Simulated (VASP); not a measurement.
Input of a VASP 6.6.1 run:

The input INCAR:

```
SYSTEM = Nd4S
  ALGO = Normal
  EDIFF = 1E-6
  ENCUT = 500
  GGA = PE
  GGA_COMPAT = .False.
  ISIF = 2
  ISMEAR = 0
  LASPH = .True.
  LCHARG = .False.
  LMAXMIX = 6
  LREAL = .False.
  LWAVE = .False.
  NBANDS = 61
  NELM = 200
  PREC = Accurate
  SIGMA = 0.2
```

The input KPOINTS:

```
k-points
0
Gamma
  4 4 2
  0 0 0
```

File POSCAR:

```
Nd4S
1.0
   -3.3974105339      3.3974105339      3.3974105339
    3.3974105339     -3.3974105339      3.3974105339
    6.7948210678      6.7948210678      0.0000000000
Nd S
8 2
Direct
    0.2500000000      0.2500000000      0.2500000000
    0.7500000000      0.7500000000      0.7500000000
    0.5000000000      0.0000000000      0.0000000000
    0.0000000000      0.5000000000      0.5000000000
    0.7500000000      0.7500000000      0.2500000000
    0.2500000000      0.2500000000      0.7500000000
    0.0000000000      0.5000000000      1.0000000000
    0.5000000000      0.0000000000      0.5000000000
    1.0000000000      0.0000000000      0.0000000000
    0.5000000000      0.5000000000      0.5000000000
```

Potentials or basis: VASP PAW PBE potentials, release 64 (Nd_3, S), 4f in core.

Launch:

```sh
$ cat potpaw_PBE.64/Nd_3/POTCAR potpaw_PBE.64/S/POTCAR > POTCAR
$ mpirun -np 1 vasp_std > vasp.out
```

Problem. What does it give for the pressure?

Solution. 0.2 GPa.

Problem. Estimate the band gap on the k mesh.

Solution. Zero (bands 50 and 51 overlap by 0.52 eV).

Caveat: spin-orbit coupling is left out, which moves the levels of the heavy elements; the 4f electrons are frozen in the core, so they carry no moment and show no levels; the run has no spin polarisation. Spin polarisation is off, so any magnetic state and its effect on volume and gap are missing.

Time and hardware: the PBE single point behind this (10 atoms in its input) needed 2.9 min on one MPI rank of Intel Xeon 6975P-C (Granite Rapids). The host was shared with other jobs.
